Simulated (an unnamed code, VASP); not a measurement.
**PtF2 in VASP and in the unnamed code**

```xyz
3
Lattice="2.1246 1.2266 2.8485 -2.1246 1.2266 2.8485 0.0000 -2.4532 2.8485" Properties=species:S:1:pos:R:3 pbc="T T T"
Pt    0.0000    0.0000    7.4212
F     0.0000    0.0000    0.8573
F     0.0000    0.0000    5.4401
```

Alike in both runs: functional PBE; k mesh 4 × 4 × 4; occupations gaussian, width 0.15 eV; no spin polarisation.

The unnamed code relaxed the structure, and its values are those at the end. VASP's run is a single point on that final structure, the one shown.

```csv
,VASP,unnamed code
version,VASP 6.6.1,unnamed code
potentials or method,"VASP PAW PBE potentials, release 64 (Pt, F)","scalar-relativistic, plane waves, PAW"
plane-wave cutoff (eV),600,420
valence electrons in the cell,24,32
```

```tsv
	VASP	unnamed code	unnamed code less VASP
gap on the k mesh at the Fermi level (eV)	none	none	-
pressure (GPa)	0.4	0.3	-0.12
rms of the force components (eV/Å)	0.067	0.006	-0.0610
```

A gap of «none» marks a metal or a gap that the smearing closes. With one functional, cell and mesh, what is left measures potentials, basis and numerics. VASP's potentials hold 24 valence electrons a cell and the unnamed code's 32, so a difference there can come from the potentials and not from the codes.

The k mesh is coarse, so the values compare programs but aren't converged. Spin-orbit coupling is off throughout.

Time and hardware:

|  | VASP | unnamed code |
| --- | --- | --- |
| wall time | not given | 20 s |
| run on | 1 core | 1 thread |
| processor | Intel Xeon Platinum 8375C (Ice Lake) | Intel Xeon Platinum 8259CL (Skylake/Cascade Lake) |
| launch command | `mpirun -np 1 vasp_std > vasp.out` | `dft run input.yaml --threads 1 --pin off --max-ram 2560MiB --backend cpu --events-out ev --progress --plain --runs-dir out` |

Each run was timed once on a host shared with other jobs, which can slow it. The unnamed code's time covers its whole relaxation, of 17 steps. The unnamed code was a development build.
